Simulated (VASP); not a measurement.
# InP (F-43m) in VASP: further runs

InP is run at these levels: LDA; tasks: single point.

Program: VASP 6.6.1. These are calculated values, not measurements. Logs are shortened: lines on timing, memory, paths and dates and some standing lists are left out, and cuts for length are marked.

### 1 The cell of the first run

It takes space group F-43m (No. 216, cubic). The conventional cell has a = 5.504 Å, b = 5.504 Å, c = 5.504 Å, α = 90.00°, β = 90.00°, γ = 90.00°. Within 3.1 Å of In (site symmetry -43m) lie 4 P at 2.38 Å. Within 3.1 Å of P (site symmetry -43m) lie 4 In at 2.38 Å.

### 2 Single point, LDA

INCAR

```
SYSTEM = InP
PREC = Accurate
ENCUT = 500
EDIFF = 1E-6
ISMEAR = 0
SIGMA = 0.01
LREAL = .FALSE.
LASPH = .TRUE.
NELM = 120
ALGO = Normal
ISIF = 2
LWAVE = .FALSE.
LCHARG = .FALSE.
GGA = CA
NBANDS = 16
GGA_COMPAT = .FALSE.
```

KPOINTS

```
Automatic mesh
0
G
  10 10 10
  0 0 0
```

POSCAR

```
InP
1.0
    0.0000000000      2.7519267636      2.7519267636
    2.7519267636      0.0000000000      2.7519267636
    2.7519267636      2.7519267636      0.0000000000
In P
1 1
Direct
    0.0000000000      0.0000000000      0.0000000000
    0.7500000000      0.7500000000      0.7500000000
```

Potentials or basis: VASP PAW LDA potentials, release 64 (In_d, P).

Run with:

```bash
cat potpaw_LDA.64/In_d/POTCAR potpaw_LDA.64/P/POTCAR > POTCAR
mpirun -np 1 vasp_std > vasp.out
```

OUTCAR:

```text
SYSTEM = InP
   PREC = Accurate
   ENCUT = 500
   EDIFF = 1E-6
   ISMEAR = 0
   LREAL = .FALSE.
   LASPH = .TRUE.
   NELM = 120
   ISIF = 2
   GGA = CA

 ion  position               nearest neighbor table
   1  0.000  0.000  0.000-   2 2.38   2 2.38   2 2.38   2 2.38
   2  0.750  0.750  0.750-   1 2.38   1 2.38   1 2.38   1 2.38

  LATTYP: Found a face centered cubic cell.
 ALAT       =     5.5038535272

  Lattice vectors:

 A1 = (   0.0000000000,   2.7519267636,   2.7519267636)
 A2 = (   2.7519267636,   0.0000000000,   2.7519267636)
 A3 = (   2.7519267636,   2.7519267636,   0.0000000000)

Analysis of symmetry for initial positions (statically):
=====================================================================
 Subroutine PRICEL returns:
 Original cell was already a primitive cell.

 Routine SETGRP: Setting up the symmetry group for a
 face centered cubic supercell.

 Subroutine GETGRP returns: Found 24 space group operations
 (whereof 24 operations were pure point group operations)
 out of a pool of 48 trial point group operations.

The static configuration has the point symmetry T_d .

Analysis of symmetry for dynamics (positions and initial velocities):
=====================================================================
 Subroutine PRICEL returns:
 Original cell was already a primitive cell.

 Routine SETGRP: Setting up the symmetry group for a
 face centered cubic supercell.

 Subroutine GETGRP returns: Found 24 space group operations
 (whereof 24 operations were pure point group operations)
 out of a pool of 48 trial point group operations.

The dynamic configuration has the point symmetry T_d .

 Subroutine INISYM returns: Found 24 space group operations
 (whereof 24 operations are pure point group operations),
 and found     1 'primitive' translations

----------------------------------------------------------------------------------------

                                     Primitive cell

  volume of cell :      41.6812

  direct lattice vectors                    reciprocal lattice vectors
     0.000000000  2.751926764  2.751926764    -0.181690882  0.181690882  0.181690882
     2.751926764  0.000000000  2.751926764     0.181690882 -0.181690882  0.181690882
     2.751926764  2.751926764  0.000000000     0.181690882  0.181690882 -0.181690882

  length of vectors
     3.891812152  3.891812152  3.891812152     0.314697838  0.314697838  0.314697838

  position of ions in fractional coordinates (direct lattice)
     0.000000000  0.000000000  0.000000000
     0.750000000  0.750000000  0.750000000

  ion indices of the primitive-cell ions
   primitive index   ion index
                 1           1
                 2           2

----------------------------------------------------------------------------------------

 KPOINTS: Automatic mesh

Automatic generation of k-mesh.
 Grid dimensions read from file:
 generate k-points for:   10   10   10

 Generating k-lattice:

  Cartesian coordinates                     Fractional coordinates (reciprocal lattice)
    -0.018169088  0.018169088  0.018169088     0.100000000  0.000000000  0.000000000
     0.018169088 -0.018169088  0.018169088     0.000000000  0.100000000  0.000000000
     0.018169088  0.018169088 -0.018169088     0.000000000  0.000000000  0.100000000

  Length of vectors
     0.031469784  0.031469784  0.031469784

  Shift w.r.t. Gamma in fractional coordinates (k-lattice)
     0.000000000  0.000000000  0.000000000

 Subroutine IBZKPT returns following result:
 ===========================================

 Found     47 irreducible k-points:

 Following reciprocal coordinates:
            Coordinates               Weight
  0.000000  0.000000  0.000000      1.000000
  0.100000  0.000000  0.000000      8.000000
  0.200000  0.000000  0.000000      8.000000
  0.300000  0.000000  0.000000      8.000000
  0.400000  0.000000  0.000000      8.000000
  0.500000  0.000000  0.000000      4.000000
[... 16 lines left out ...]
  0.300000  0.300000  0.000000      6.000000
  0.400000  0.300000  0.000000     24.000000
 [... further k-points ...]
   k-points           NKPTS =     47   k-points in BZ     NKDIM =     47   number of bands    NBANDS=     16
   number of dos      NEDOS =    301   number of ions     NIONS =      2
   total plane-waves  NPLWV =  21952
   dimension x,y,z NGX =    28 NGY =   28 NGZ =   28
   dimension x,y,z NGXF=    56 NGYF=   56 NGZF=   56
   ions per type =               1   1
   NGX,Y,Z   is equivalent  to a cutoff of  11.96, 11.96, 11.96 a.u.
   NGXF,Y,Z  is equivalent  to a cutoff of  23.92, 23.92, 23.92 a.u.
 SYSTEM =  InP
   PREC   = accura    normal or accurate (medium, high low for compatibility)
   ISTART =      0    job   : 0-new  1-cont  2-samecut
   ICHARG =      2    charge: 1-file 2-atom 10-const
   ISPIN  =      1    spin polarized calculation?
   LNONCOLLINEAR =      F non collinear calculations
   LSORBIT =      F    spin-orbit coupling
   LASPH  =      T    aspherical Exc in radial PAW
   ENCUT  =  500.0 eV  36.75 Ry    6.06 a.u.   7.10  7.10  7.10*2*pi/ulx,y,z
   NELM   =    120;   NELMIN=  2; NELMDL= -5     # of ELM steps
   EDIFF  = 0.1E-05   stopping-criterion for ELM
   LREAL  =      F    real-space projection
   EDIFFG = 0.1E-04   stopping-criterion for IOM
   NSW    =      0    number of steps for IOM
   IBRION =     -1    ionic relax: 0-MD 1-quasi-New 2-CG
   NFREE  =      0    steps in history (QN), initial steepest desc. (CG)
   ISIF   =      2    stress and relaxation
   ISYM   =      2    0-nonsym 1-usesym 2-fastsym
   POTIM  = 0.5000    time-step for ionic-motion
   TEBEG  =    0.0;   TEEND  =   0.0 temperature during run
   PSTRESS=    0.0 pullay stress
   NELECT =      18.0000    total number of electrons
   NUPDOWN=      -1.0000    fix difference up-down
   EMIN   =  10.00;   EMAX   =-10.00  energy-range for DOS
   EFERMI =   0.00;   METHOD = LEGACY
   ISMEAR =     0;   SIGMA  =   0.01  broadening in eV -4-tet -1-fermi 0-gaus
   EFERMI_NEDOS =   21; number of points for ismear=-14 and -15
   IALGO  =     38    algorithm
   IMIX   =      4    mixing-type and parameters
     AMIX     =   0.40;   BMIX     =  1.00
     AMIX_MAG =   1.60;   BMIX_MAG =  1.00
  volume/ion in A,a.u.               =      20.84       140.64
  Fermi-wavevector in a.u.,A,eV,Ry     =   1.237425  2.338394 20.833513  1.531220
  Thomas-Fermi vector in A             =   2.371992
   LORBIT       =      0    0 simple, 1 ext, 2 COOP (PROOUT), +10 PAW based schemes
   GGA     = CA    functional components
   LHFCALC =     F    Hartree Fock is set to
   AEXX    =    0.0000 exact exchange contribution
   IVDW    =     0    specifies the selected vdW correction
   LEPSILON=     F    determine dielectric tensor
   LRPA    =     F    only Hartree local field effects (RPA)
 non-spin polarized calculation
 Gauss-broadening in eV      SIGMA  =   0.01
  energy-cutoff  :      500.00
  volume of cell :       41.68
 maximum number of plane-waves:      1073
   NGX = 15   NGY = 15   NGZ = 15

 number of electron      17.9999999 magnetization

 Free energy of the ion-electron system (eV)
  ---------------------------------------------------
  ext. energy  EPLUGINS =         0.00000000
  ---------------------------------------------------
  free energy    TOTEN  =        -9.29630911 eV

  energy without entropy =       -9.29630911  energy(sigma->0) =       -9.29630911

 E-fermi :   7.4132     XC(G=0): -10.4500

 val. band max:        7.3470428427   @ k =   0.0000   0.0000   0.0000
 cond. band min:       8.5785187268   @ k =   0.5000   0.5000   0.0000
 fundamental gap:      1.2314758841
 Fermi energy:         7.4132462327

 k-point     1 :       0.0000    0.0000    0.0000
  band No.  band energies     occupation
      1      -7.4168      2.00000
      2      -7.4168      2.00000
      3      -7.4168      2.00000
      4      -7.1408      2.00000
      5      -7.1408      2.00000
      6      -5.6850      2.00000
[... 8 lines left out ...]
     15      17.0722      0.00000
     16      17.0722      0.00000

 k-point     2 :       0.1000    0.0000    0.0000
  band No.  band energies     occupation
      1      -7.4463      2.00000
      2      -7.4076      2.00000
      3      -7.4076      2.00000
      4      -7.1410      2.00000
      5      -7.1410      2.00000
      6      -5.5270      2.00000
[... 8 lines left out ...]
     15      16.4408      0.00000
     16      17.1591      0.00000

 k-point     3 :       0.2000    0.0000    0.0000
  band No.  band energies     occupation
      1      -7.5140      2.00000
      2      -7.3856      2.00000
      3      -7.3856      2.00000
      4      -7.1395      2.00000
      5      -7.1395      2.00000
      6      -5.0784      2.00000
[... 8 lines left out ...]
     15      15.9410      0.00000
     16      16.9347      0.00000

 k-point     4 :       0.3000    0.0000    0.0000
  band No.  band energies     occupation
      1      -7.5856      2.00000
      2      -7.3632      2.00000
      3      -7.3632      2.00000
      4      -7.1320      2.00000
      5      -7.1320      2.00000
      6      -4.3998      2.00000
[... 8 lines left out ...]
     15      16.3139      0.00000
     16      16.5000      0.00000
[... 324 lines left out ...]
 k-point    22 :      -0.2000    0.2000    0.0000
  band No.  band energies     occupation
      1      -7.5993      2.00000
      2      -7.3469      2.00000
      3      -7.3466      2.00000
      4      -7.1524      2.00000
      5      -7.1276      2.00000
      6      -4.1789      2.00000
[... 8 lines left out ...]
     15      18.2650      0.00000
     16      19.3241      0.00000

 k-point    23 :       0.3000    0.3000    0.0000
  band No.  band energies     occupation
      1      -7.6596      2.00000
      2      -7.2908      2.00000
      3      -7.2908      2.00000
      4      -7.2123      2.00000
      5      -7.0966      2.00000
      6      -4.0079      2.00000
[... 8 lines left out ...]
     15      17.6844      0.00000
     16      21.2843      0.00000

 k-point    24 :       0.4000    0.3000    0.0000
  band No.  band energies     occupation
      1      -7.6914      2.00000
      2      -7.2752      2.00000
      3      -7.2670      2.00000
      4      -7.2195      2.00000
      5      -7.0897      2.00000
      6      -3.4178      2.00000
[... 8 lines left out ...]
     15      18.1758      0.00000
     16      21.0571      0.00000

 [... further k-points ...]

------------------------ aborting loop because EDIFF is reached ----------------------------------------

  FORCE on cell =-STRESS in cart. coord.  units (eV):
  Direction    XX          YY          ZZ          XY          YZ          ZX
  --------------------------------------------------------------------------------------
  -------------------------------------------------------------------------------------
  Total        4.6829413      4.6829413      4.6829413     -0.0000000      0.0000000     -0.0000000
  in kB      180.0067065    180.0067065    180.0067065     -0.0000000      0.0000000     -0.0000000
  external PRESSURE =     180.0067065 kB  Pullay stress =       0.0000000 kB

 VOLUME and BASIS-vectors are now :
 -----------------------------------------------------------------------------
  energy-cutoff  :      500.00
  volume of cell :       41.68
      direct lattice vectors                 reciprocal lattice vectors
     0.000000000  2.751926764  2.751926764    -0.181690882  0.181690882  0.181690882
     2.751926764  0.000000000  2.751926764     0.181690882 -0.181690882  0.181690882
     2.751926764  2.751926764  0.000000000     0.181690882  0.181690882 -0.181690882

 POSITION                                       TOTAL-FORCE (eV/Angst)
 -----------------------------------------------------------------------------------
      0.00000      0.00000      0.00000        -0.000000      0.000000     -0.000000
      4.12789      4.12789      4.12789         0.000000     -0.000000      0.000000
 -----------------------------------------------------------------------------------
    total drift:                                0.000001      0.000001      0.000000

  FREE ENERGIE OF THE ION-ELECTRON SYSTEM (eV)
  ---------------------------------------------------
  free  energy   TOTEN  =        -9.2963091122 eV

  energy  without entropy=       -9.2963091122  energy(sigma->0) =       -9.29630911
```

Wall time 15 s (1 thread of Intel Xeon 8481C, shared host); peak memory 0.16 GiB.

Results:

```
Free energy            : -9.2963 eV
Pressure               : 18.0 GPa
Band gap on the k mesh : 1.23 eV (least direct gap 1.50 eV)
```

Levels at points of the mesh, in eV from the valence-band top:
| k point | band 5 | band 6 | band 7 | band 8 | band 9 | band 10 | band 11 | band 12 | band 13 | band 14 |
| --- | --- | --- | --- | --- | --- | --- | --- | --- | --- | --- |
| (0.00, 0.00, 0.00) | -14.49 | -13.03 | 0.00 | 0.00 | 0.00 | 1.50 | 3.88 | 3.88 | 3.88 | 9.23 |
| (0.50, 0.00, 0.00) | -14.46 | -10.55 | -7.00 | -1.32 | -1.32 | 1.76 | 4.65 | 4.65 | 7.12 | 10.23 |
| (0.50, 0.50, 0.00) | -14.42 | -9.67 | -6.79 | -3.09 | -3.09 | 1.23 | 2.00 | 10.27 | 10.67 | 10.67 |

Caveat: the cell stands under pressure; spin-orbit coupling is left out, which moves the levels of the heavy elements. A k mesh can miss the band edges.

(Continued in part 2 of 2.)
